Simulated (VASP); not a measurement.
Input of a VASP 6.6.1 run:

POSCAR

```
HC
1.0
   12.0000000000      0.0000000000      0.0000000000
    0.0000000000     12.5000000000      0.0000000000
    0.0000000000      0.0000000000     13.0000000000
C H
2 2
Direct
    0.5000000000      0.5000000000      0.5463979933
    0.5000000000      0.5000000000      0.4536020067
    0.5000000000      0.5000000000      0.3712640089
    0.5000000000      0.5000000000      0.6287359911
```

File INCAR.step1:

```
ALGO = Normal
EDIFF = 1E-5
ENCUT = 520
GGA = PE
GGA_COMPAT = F
ISIF = 2
ISMEAR = 0
LASPH = T
LCHARG = F
LREAL = F
LWAVE = T
NBANDS = 13
NELM = 120
NELMDL = -8
PREC = Accurate
SIGMA = 0.01
```

INCAR.step2

```
ALGO = Normal
EDIFF = 1E-6
ENCUT = 520
GGA = PE
GGA_COMPAT = F
HFSCREEN = 0.2079
ISIF = 2
ISMEAR = 0
ISTART = 1
LASPH = T
LCHARG = F
LHFCALC = T
LREAL = F
LWAVE = F
NBANDS = 13
NELM = 120
PREC = Accurate
PRECFOCK = Normal
SIGMA = 0.01
```

File KPOINTS:

```
k-points
0
Gamma
  1 1 1
```

Potentials or basis: VASP PAW PBE potentials, release 64 (C, H).

The run is started by

```bash
$ cat potpaw_PBE.64/C/POTCAR potpaw_PBE.64/H/POTCAR > POTCAR
$ cp INCAR.step1 INCAR
$ mpirun -np 1 vasp_gam > vasp.out
$ cp INCAR.step2 INCAR
$ mpirun -np 1 vasp_gam > vasp.out
```

Q: Estimate the largest force.

A: 0.738 eV/Å.

Q: Predict the gap between the frontier levels.

A: 7.70 eV.

Forces on the atoms (eV/Å):
```
C    0.000  0.000 -0.738
C    0.000  0.000  0.738
H    0.000  0.000  0.252
H    0.000  0.000 -0.252
```

Caveat: the PAW data sets were made with another functional, which shifts forces and pressure a little.

Time and hardware: the HSE06 single point behind this (4 atoms in its input) needed 5.3 min (wall time) on one MPI rank of Intel Xeon 6975P-C (Granite Rapids). The host was shared with other jobs.
